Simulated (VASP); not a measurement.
Wanted: the native input for a VASP 6.6.1 run.

```yaml
Task: single point
Functional: PBE
Potentials_or_basis: VASP PAW PBE potentials, release 64 (Hf_pv, N)
Cutoff: 520 eV
k_mesh: 20 × 20 × 20
Occupations: gaussian, width 0.1 eV
Spin: no spin polarisation
Dipole_correction: no
Further_INCAR_settings: ALGO = Normal; EDIFF = 1e-06; NBANDS = 14
```

The structure of HfN lies in POSCAR:

```
HfN
1.0
    0.0000000000      2.6078250059      1.6950862538
    2.6078250059      0.0000000000      1.6950862538
    2.6078250059      2.6078250059      0.0000000000
Hf N
1 1
Direct
    0.0000000000      0.0000000000      0.0000000000
    0.5000000000      0.5000000000      0.5000000000
```

This cell differs from its parent crystal: ratio of the length along z to the lengths across it x 0.65, volume and fractional coordinates fixed.

The input as run:

INCAR

```
  ALGO = Normal
  EDIFF = 1E-6
  ENCUT = 520
  GGA = PE
  ISIF = 2
  ISMEAR = 0
  LASPH = True
  LCHARG = True
  LELF = True
  LREAL = False
  LVHAR = True
  LWAVE = False
  NBANDS = 14
  NELM = 80
  PREC = Accurate
  SIGMA = 0.1
```

KPOINTS

```
k-points
0
Gamma
  20 20 20
```

Potentials or basis: VASP PAW PBE potentials, release 64 (Hf_pv, N).

The run is started by

```console
$ cat potpaw_PBE.64/Hf_pv/POTCAR potpaw_PBE.64/N/POTCAR > POTCAR
$ mpirun -np 1 vasp_std > vasp.out
```

Results of the run:

* Pressure: 131.4 GPa
* Band gap on the k mesh: zero (an odd number of electrons rules out a gap without spin polarisation)

Caveat: the stress differs along the axes, from -0 to 395 GPa; spin-orbit coupling is left out, which moves the levels of the heavy elements; an odd number of electrons without spin polarisation forces a metal; a magnetic or distorted state may lie lower.

It took 2.2 min on 1 thread of Intel(R) Xeon(R) Platinum 8259CL CPU @ 2.50GHz (Skylake/Cascade Lake), on a shared host, peak memory 0.32 GiB.
